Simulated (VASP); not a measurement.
# SiC3 (R3m) in VASP: settings compared

The runs below take SiC3 through single point, with r2SCAN, PBE.

All numbers are computed with VASP 6.6.1; they aren't measurements. Logs are shortened: lines on timing, memory, paths and dates and some standing lists are left out, and cuts for length are marked.

## Step 1: The cell of the first run

The structure is trigonal, space group R3m (No. 160). The conventional cell has a = 2.831 Å, b = 2.831 Å, c = 14.010 Å, α = 90.00°, β = 90.00°, γ = 120.00°. C (site symmetry 3m) has 3 C at 1.72 Å and 1 Si at 1.89 Å within 2.3 Å. C (site symmetry 3m) has 1 C at 1.54 Å and 3 Si at 1.79 Å within 2.0 Å. C (site symmetry 3m) has 4 C at 1.54 to 1.72 Å within 2.0 Å. Si (site symmetry 3m) has 4 C at 1.79 to 1.89 Å within 2.4 Å.

## Step 2: Single point, r2SCAN

Contents of POSCAR:

```
SiC3
1.0
    1.4154339597      0.8172011777      4.6700734294
   -1.4154339597      0.8172011777      4.6700734294
    0.0000000000     -1.6344023553      4.6700734294
C Si
3 1
Direct
    1.0082378924      0.0082378924      0.0082378924
    0.4889604674      0.4889604674      0.4889604674
    0.3791724034      0.3791724034      0.3791724034
    0.8736292368      0.8736292368      0.8736292368
```

Contents of INCAR.step1:

```
PREC = Accurate
ENCUT = 660
ISMEAR = 0
SIGMA = 0.01
LREAL = F
LASPH = T
NELM = 120
NBANDS = 16
GGA = PE
ALGO = Normal
EDIFF = 1E-5
LWAVE = T
LCHARG = F
GGA_COMPAT = F
```

Contents of INCAR.step2:

```
PREC = Accurate
ENCUT = 660
EDIFF = 1E-6
ISMEAR = 0
SIGMA = 0.01
LREAL = F
LASPH = T
NELM = 120
ALGO = Normal
ISIF = 2
LWAVE = F
LCHARG = F
METAGGA = R2SCAN
LMIXTAU = T
NBANDS = 16
ISTART = 1
GGA_COMPAT = F
```

Contents of KPOINTS:

```
Automatic mesh
0
Gamma
  6 6 6
```

Potentials or basis: VASP PAW PBE potentials, release 64 (C, Si).

The run is started by

```sh
$ cat potpaw_PBE.64/C/POTCAR potpaw_PBE.64/Si/POTCAR > POTCAR
$ cp INCAR.step1 INCAR
$ mpirun -np 1 vasp_std > vasp.out
$ cp INCAR.step2 INCAR
$ mpirun -np 1 vasp_std > vasp.out
```

OUTCAR:

```text
PREC = Accurate
   ENCUT = 660
   EDIFF = 1E-6
   ISMEAR = 0
   LREAL = F
   LASPH = T
   NELM = 120
   ISIF = 2
   METAGGA = R2SCAN
   ISTART = 1

 ion  position               nearest neighbor table
   1  0.008  0.008  0.008-   3 1.72   3 1.72   3 1.72   4 1.89
   2  0.489  0.489  0.489-   3 1.54   4 1.79   4 1.79   4 1.79
   3  0.379  0.379  0.379-   2 1.54   1 1.72   1 1.72   1 1.72
   4  0.874  0.874  0.874-   2 1.79   2 1.79   2 1.79   1 1.89

  LATTYP: Found a trigonal (rhomboedric) cell.
 ALAT       =     4.9478133448
 COS(alpha) =     0.8363249046

  Lattice vectors:

 A1 = (   1.4154339597,   0.8172011777,   4.6700734294)
 A2 = (  -1.4154339597,   0.8172011777,   4.6700734294)
 A3 = (   0.0000000000,  -1.6344023553,   4.6700734294)

Analysis of symmetry for initial positions (statically):
=====================================================================
 Subroutine PRICEL returns:
 Original cell was already a primitive cell.

 Routine SETGRP: Setting up the symmetry group for a
 trigonal (rhombohedral) supercell.

 Subroutine GETGRP returns: Found  6 space group operations
 (whereof  6 operations were pure point group operations)
 out of a pool of 12 trial point group operations.

The static configuration has the point symmetry C_3v.

Analysis of symmetry for dynamics (positions and initial velocities):
=====================================================================
 Subroutine PRICEL returns:
 Original cell was already a primitive cell.

 Routine SETGRP: Setting up the symmetry group for a
 trigonal (rhombohedral) supercell.

 Subroutine GETGRP returns: Found  6 space group operations
 (whereof  6 operations were pure point group operations)
 out of a pool of 12 trial point group operations.

The dynamic configuration has the point symmetry C_3v.

 Subroutine INISYM returns: Found  6 space group operations
 (whereof  6 operations are pure point group operations),
 and found     1 'primitive' translations

----------------------------------------------------------------------------------------

                                     Primitive cell

  volume of cell :      32.4111

  direct lattice vectors                    reciprocal lattice vectors
     1.415433960  0.817201178  4.670073429     0.353248554  0.203948148  0.071376465
    -1.415433960  0.817201178  4.670073429    -0.353248554  0.203948148  0.071376465
     0.000000000 -1.634402355  4.670073429     0.000000000 -0.407896296  0.071376465

  length of vectors
     4.947813345  4.947813345  4.947813345     0.414094178  0.414094178  0.414094178

  position of ions in fractional coordinates (direct lattice)
     0.008237892  0.008237892  0.008237892
     0.488960467  0.488960467  0.488960467
     0.379172403  0.379172403  0.379172403
     0.873629237  0.873629237  0.873629237

  ion indices of the primitive-cell ions
   primitive index   ion index
                 1           1
                 2           2
                 3           3
                 4           4

----------------------------------------------------------------------------------------

 KPOINTS: Automatic mesh

Automatic generation of k-mesh.
 Grid dimensions read from file:
 generate k-points for:    6    6    6

 Generating k-lattice:

  Cartesian coordinates                     Fractional coordinates (reciprocal lattice)
     0.058874759  0.033991358  0.011896078     0.166666667  0.000000000  0.000000000
    -0.058874759  0.033991358  0.011896078     0.000000000  0.166666667  0.000000000
     0.000000000 -0.067982716  0.011896078    -0.000000000 -0.000000000  0.166666667

  Length of vectors
     0.069015696  0.069015696  0.069015696

  Shift w.r.t. Gamma in fractional coordinates (k-lattice)
     0.000000000  0.000000000  0.000000000

 Subroutine IBZKPT returns following result:
 ===========================================

 Found     32 irreducible k-points:

 Following reciprocal coordinates:
            Coordinates               Weight
  0.000000  0.000000  0.000000      1.000000
  0.166667  0.000000 -0.000000      6.000000
  0.333333  0.000000  0.000000      6.000000
  0.500000  0.000000  0.000000      3.000000
  0.166667  0.166667 -0.000000      6.000000
  0.333333  0.166667  0.000000     12.000000
[... 16 lines left out ...]
  0.500000  0.500000  0.166667      6.000000
 -0.333333  0.500000  0.166667     12.000000
 [... further k-points ...]
   k-points           NKPTS =     32   k-points in BZ     NKDIM =     32   number of bands    NBANDS=     16
   number of dos      NEDOS =    301   number of ions     NIONS =      4
   total plane-waves  NPLWV =  74088
   dimension x,y,z NGX =    42 NGY =   42 NGZ =   42
   dimension x,y,z NGXF=    84 NGYF=   84 NGZF=   84
   ions per type =               3   1
   NGX,Y,Z   is equivalent  to a cutoff of  14.11, 14.11, 14.11 a.u.
   NGXF,Y,Z  is equivalent  to a cutoff of  28.22, 28.22, 28.22 a.u.
 SYSTEM =  unknown system
   PREC   = accura    normal or accurate (medium, high low for compatibility)
   ISTART =      1    job   : 0-new  1-cont  2-samecut
   ICHARG =      0    charge: 1-file 2-atom 10-const
   ISPIN  =      1    spin polarized calculation?
   LNONCOLLINEAR =      F non collinear calculations
   LSORBIT =      F    spin-orbit coupling
   LASPH  =      T    aspherical Exc in radial PAW
   ENCUT  =  660.0 eV  48.51 Ry    6.96 a.u.  10.36 10.36 10.36*2*pi/ulx,y,z
   NELM   =    120;   NELMIN=  2; NELMDL=  0     # of ELM steps
   EDIFF  = 0.1E-05   stopping-criterion for ELM
   LREAL  =      F    real-space projection
   EDIFFG = 0.1E-04   stopping-criterion for IOM
   NSW    =      0    number of steps for IOM
   IBRION =     -1    ionic relax: 0-MD 1-quasi-New 2-CG
   NFREE  =      0    steps in history (QN), initial steepest desc. (CG)
   ISIF   =      2    stress and relaxation
   ISYM   =      2    0-nonsym 1-usesym 2-fastsym
   POTIM  = 0.5000    time-step for ionic-motion
   TEBEG  =    0.0;   TEEND  =   0.0 temperature during run
   PSTRESS=    0.0 pullay stress
   NELECT =      16.0000    total number of electrons
   NUPDOWN=      -1.0000    fix difference up-down
   EMIN   =  10.00;   EMAX   =-10.00  energy-range for DOS
   EFERMI =   0.00;   METHOD = LEGACY
   ISMEAR =     0;   SIGMA  =   0.01  broadening in eV -4-tet -1-fermi 0-gaus
   EFERMI_NEDOS =   21; number of points for ismear=-14 and -15
   IALGO  =     38    algorithm
   IMIX   =      4    mixing-type and parameters
     AMIX     =   0.40;   BMIX     =  1.00
     AMIX_MAG =   1.60;   BMIX_MAG =  1.00
  volume/ion in A,a.u.               =       8.10        54.68
  Fermi-wavevector in a.u.,A,eV,Ry     =   1.293849  2.445020 22.776773  1.674046
  Thomas-Fermi vector in A             =   2.425469
   LORBIT       =      0    0 simple, 1 ext, 2 COOP (PROOUT), +10 PAW based schemes
   METAGGA = R2SCAN    functional components
   LHFCALC =     F    Hartree Fock is set to
   AEXX    =    0.0000 exact exchange contribution
   IVDW    =     0    specifies the selected vdW correction
   LEPSILON=     F    determine dielectric tensor
   LRPA    =     F    only Hartree local field effects (RPA)
 non-spin polarized calculation
 Gauss-broadening in eV      SIGMA  =   0.01
  energy-cutoff  :      660.00
  volume of cell :       32.41
 maximum number of plane-waves:      1260
 NGX is ok and might be reduce to    42
   NGX = 21   NGY = 21   NGZ = 21

 number of electron      16.0000000 magnetization

 Free energy of the ion-electron system (eV)
  ---------------------------------------------------
  ext. energy  EPLUGINS =         0.00000000
  ---------------------------------------------------
  free energy    TOTEN  =       -36.69741877 eV

  energy without entropy =      -36.69741877  energy(sigma->0) =      -36.69741877

 E-fermi :   9.1203     XC(G=0): -12.7487

 val. band max:        9.0753152698   @ k =   0.0000   0.0000   0.0000
 cond. band min:      10.9779460068   @ k =   0.5000   0.5000   0.0000
 fundamental gap:      1.9026307370
 Fermi energy:         9.1203302616

 k-point     1 :       0.0000    0.0000    0.0000
  band No.  band energies     occupation
      1     -10.4004      2.00000
      2      -5.5148      2.00000
      3      -2.7179      2.00000
      4       6.1428      2.00000
      5       6.1428      2.00000
      6       8.0730      2.00000
[... 8 lines left out ...]
     15      18.2576      0.00000
     16      23.1263      0.00000

 k-point     2 :       0.1667    0.0000   -0.0000
  band No.  band energies     occupation
      1      -9.8238      2.00000
      2      -5.1074      2.00000
      3      -2.1253      2.00000
      4       3.7473      2.00000
      5       5.4399      2.00000
      6       6.6647      2.00000
[... 8 lines left out ...]
     15      19.6842      0.00000
     16      22.9737      0.00000

 k-point     3 :       0.3333    0.0000    0.0000
  band No.  band energies     occupation
      1      -8.1722      2.00000
      2      -4.0923      2.00000
      3      -1.2540      2.00000
      4       0.9460      2.00000
      5       3.0477      2.00000
      6       4.3722      2.00000
[... 8 lines left out ...]
     15      21.1917      0.00000
     16      22.1251      0.00000

 k-point     4 :       0.5000    0.0000    0.0000
  band No.  band energies     occupation
      1      -6.3677      2.00000
      2      -4.5080      2.00000
      3      -1.4136      2.00000
      4       0.6478      2.00000
      5       2.2135      2.00000
      6       3.7946      2.00000
[... 8 lines left out ...]
     15      21.0609      0.00000
     16      22.4957      0.00000

 k-point     5 :       0.1667    0.1667   -0.0000
  band No.  band energies     occupation
      1      -9.7809      2.00000
      2      -5.3715      2.00000
      3      -1.7896      2.00000
      4       3.8861      2.00000
      5       5.3065      2.00000
      6       6.1968      2.00000
[... 8 lines left out ...]
     15      19.8921      0.00000
     16      22.5261      0.00000

 k-point     6 :       0.3333    0.1667    0.0000
  band No.  band energies     occupation
      1      -8.6273      2.00000
      2      -4.7217      2.00000
      3      -0.8478      2.00000
      4       1.8894      2.00000
      5       3.3169      2.00000
      6       4.5452      2.00000
[... 8 lines left out ...]
     15      20.3121      0.00000
     16      21.7618      0.00000
[... 267 lines left out ...]
 k-point    21 :      -0.3333    0.3333    0.1667
  band No.  band energies     occupation
      1      -6.4282      2.00000
      2      -4.3245      2.00000
      3      -1.7671      2.00000
      4       0.8682      2.00000
      5       2.5954      2.00000
      6       3.3458      2.00000
[... 8 lines left out ...]
     15      21.0729      0.00000
     16      23.2268      0.00000

 k-point    22 :      -0.1667    0.3333    0.1667
  band No.  band energies     occupation
      1      -6.7865      2.00000
      2      -3.2365      2.00000
      3      -1.9344      2.00000
      4       0.4595      2.00000
      5       2.2401      2.00000
      6       2.4139      2.00000
[... 8 lines left out ...]
     15      21.4752      0.00000
     16      23.3772      0.00000

 k-point    23 :       0.5000    0.5000    0.1667
  band No.  band energies     occupation
      1      -7.7304      2.00000
      2      -5.4099      2.00000
      3      -0.6375      2.00000
      4       1.3963      2.00000
      5       3.5804      2.00000
      6       4.0660      2.00000
[... 8 lines left out ...]
     15      22.3761      0.00000
     16      22.8017      0.00000

 k-point    24 :      -0.3333    0.5000    0.1667
  band No.  band energies     occupation
      1      -6.4133      2.00000
      2      -4.2191      2.00000
      3      -1.8672      2.00000
      4       0.2853      2.00000
      5       2.4609      2.00000
      6       3.6403      2.00000
[... 8 lines left out ...]
     15      21.9827      0.00000
     16      23.4224      0.00000

 [... further k-points ...]
[... 5 lines left out ...]
  --------------------------------------------------------------------------------------
  -------------------------------------------------------------------------------------
  Total       -0.0364546     -0.0364546     -0.1314721      0.0000000     -0.0000000      0.0000000
  in kB       -1.8020629     -1.8020629     -6.4990601      0.0000000     -0.0000000      0.0000000
  external PRESSURE =      -3.3677286 kB  Pullay stress =       0.0000000 kB

 VOLUME and BASIS-vectors are now :
 -----------------------------------------------------------------------------
  energy-cutoff  :      660.00
  volume of cell :       32.41
      direct lattice vectors                 reciprocal lattice vectors
     1.415433960  0.817201178  4.670073429     0.353248554  0.203948148  0.071376465
    -1.415433960  0.817201178  4.670073429    -0.353248554  0.203948148  0.071376465
     0.000000000 -1.634402355  4.670073429     0.000000000 -0.407896296  0.071376465

 POSITION                                       TOTAL-FORCE (eV/Angst)
 -----------------------------------------------------------------------------------
      0.00000      0.00000      0.11541         0.000000     -0.000000     -0.029264
      0.00000      0.00000      6.85044         0.000000      0.000000      0.081990
      0.00000      0.00000      5.31229         0.000000     -0.000000     -0.011571
      0.00000      0.00000     12.23974         0.000000     -0.000000     -0.041155
 -----------------------------------------------------------------------------------
    total drift:                                0.000000      0.000000     -0.000163

  FREE ENERGIE OF THE ION-ELECTRON SYSTEM (eV)
  ---------------------------------------------------
  free  energy   TOTEN  =       -36.6974187673 eV

  energy  without entropy=      -36.6974187673  energy(sigma->0) =      -36.69741877
```

Wall time 5.1 min (1 thread of AMD EPYC 7R13, shared host); peak memory 0.28 GiB.

What came out:

* Free energy: -36.6974 eV
* Pressure: -0.3 GPa
* Largest force: 0.082 eV/Å
* Band gap on the k mesh: 1.90 eV (least direct gap 3.61 eV)

Forces on the atoms (eV/Å):
```
C    0.000  0.000 -0.029
C    0.000  0.000  0.082
C    0.000  0.000 -0.012
Si   0.000  0.000 -0.041
```

Stress tensor (GPa, compression positive):
```
-0.18  0.00  0.00
 0.00 -0.18  0.00
 0.00  0.00 -0.65
```

Caveat: the k points lie up to 0.43 Å⁻¹ apart; the PAW data sets were made with another functional, which shifts forces and pressure a little. A k mesh can miss the band edges.

## Step 3: Single point, PBE

Contents of INCAR:

```
PREC = Accurate
ENCUT = 600
EDIFF = 1E-6
ISMEAR = 0
SIGMA = 0.01
LREAL = False
LASPH = True
NELM = 120
ALGO = Normal
ISIF = 2
LWAVE = False
LCHARG = True
GGA = PE
LELF = True
LVHAR = True
NBANDS = 16
GGA_COMPAT = False
```

Contents of KPOINTS:

```
regular mesh
0
Gamma
  8 8 8
```

POSCAR is that of step 2.

Potentials or basis: VASP PAW PBE potentials, release 64 (C, Si).

The run is started by

```sh
$ cat potpaw_PBE.64/C/POTCAR potpaw_PBE.64/Si/POTCAR > POTCAR
$ mpirun -np 1 vasp_std > vasp.out
```

It took 2.3 min on 1 thread of AMD EPYC 7R13, shared host; peak memory 0.24 GiB.

Results (log left out):

- Free energy: -31.0389 eV
- Pressure: 3.1 GPa
- Largest force: 0.307 eV/Å
- Band gap on the k mesh: 1.59 eV (least direct gap 3.20 eV)

Forces on the atoms (eV/Å):
```
C    0.000  0.000  0.218
C    0.000  0.000 -0.307
C    0.000  0.000 -0.136
Si   0.000  0.000  0.225
```

Stress tensor (GPa, compression positive):
```
2.89 0.00 0.00
0.00 2.89 0.00
0.00 0.00 3.64
```

Levels at points of the mesh, in eV from the valence-band top:
| k point | band 5 | band 6 | band 7 | band 8 | band 9 | band 10 | band 11 | band 12 |
| --- | --- | --- | --- | --- | --- | --- | --- | --- |
| (0.00, 0.00, 0.00) | -2.84 | -0.99 | 0.00 | 0.00 | 3.86 | 4.70 | 4.70 | 4.90 |
| (0.50, 0.00, 0.00) | -6.57 | -5.05 | -4.94 | -2.44 | 3.22 | 4.11 | 6.29 | 8.84 |
| (0.50, 0.50, 0.00) | -5.38 | -5.27 | -2.35 | -1.62 | 1.59 | 2.66 | 6.43 | 6.45 |
| (0.50, 0.50, 0.50) | -2.75 | -2.75 | -0.35 | -0.35 | 3.93 | 5.29 | 5.29 | 5.56 |

Caveat: the cell stands under pressure. A k mesh can miss the band edges.
